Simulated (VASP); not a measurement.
The system is RuBrF, a slab with vacuum.

```
Ru F Br
1.0
     3.44316    0.00000    0.00000
    -1.72158    2.98186    0.00000
     0.00000    0.00000   29.71939
Ru F Br
1 1 1
Direct
  0.33333 0.66667 0.30178
  0.66667 0.33333 0.34808
  0.66667 0.33333 0.25864
```

Base run:

| Item | Value |
| --- | --- |
| Program | VASP 6.6.1 |
| Functional | LDA |
| Potentials or basis | VASP PAW LDA potentials, release 64 (Ru_pv, F, Br) |
| Cutoff | 520 eV |
| k mesh | 12 × 12 × 1 |
| Occupations | gaussian, width 0.01 eV |
| Spin | no spin polarisation |

Its results: band gap on the k mesh 0.52 eV (least direct gap 0.64 eV); largest force 0.750 eV/Å.

Problem. The run is repeated on the same cell with these changes: functional from LDA to r2SCAN; potentials or basis from VASP PAW LDA potentials, release 64 (Ru_pv, F, Br) to VASP PAW PBE potentials, release 64 (Ru_pv, F, Br). What comes out?

Solution. Band gap on the k mesh 0.89 eV (least direct gap 1.03 eV); largest force 0.038 eV/Å.

Caveats: the PAW data sets were made with another functional, which shifts forces and pressure a little (at least some runs).

A k mesh can miss the band edges.

Wall time of the runs with 3 atoms in the input: LDA single point, 2.1 min; r2SCAN single point, 9.5 min. They ran on one MPI rank of Intel Xeon 6975P-C (Granite Rapids). Launch command: `mpirun -np 1 vasp_std > vasp.out`. The times give a sense of scale, and aren't a controlled comparison. The hosts were shared with other jobs.
